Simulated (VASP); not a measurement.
Here is a VASP 6.6.1 calculation.

The input INCAR:

```
SYSTEM = Ca
ALGO = Normal ; EDIFF = 1E-6
ENCUT = 520 ; GGA = PS
ISIF = 2 ; ISMEAR = 0
LASPH = .TRUE. ; LCHARG = .FALSE.
LREAL = .FALSE. ; LWAVE = .FALSE.
NBANDS = 17 ; NELM = 60
PREC = Accurate ; SIGMA = 0.1
```

The input KPOINTS:

```
k-points
0
G
  12 12 8
  0 0 0
```

File POSCAR:

```
Ca
1.0
    3.8536567503      0.0000000000      0.0000000000
   -1.9268283752      3.3373646432      0.0000000000
    0.0000000000      0.0000000000      6.3401854547
Ca
2
Direct
    0.3333333333      0.6666666667      0.2500000000
    0.6666666667      0.3333333333      0.7500000000
```

Potentials or basis: VASP PAW PBE potentials, release 64 (Ca_sv).

Launch:

```sh
$ cat potpaw_PBE.64/Ca_sv/POTCAR > POTCAR
$ mpirun -np 1 vasp_std > vasp.out
```

Question: What does it give for the band gap on the k mesh?

Answer: Zero (bands 10 and 11 overlap by 0.46 eV).

Question: Estimate the pressure.

Answer: 0.0 GPa.

Caveat: the PAW data sets were made with another functional, which shifts forces and pressure a little.

Run time: the PBEsol single point behind this (2 atoms in its input) took 58 s on one MPI rank of Intel Xeon 6975P-C (Granite Rapids). The host was shared with other jobs.
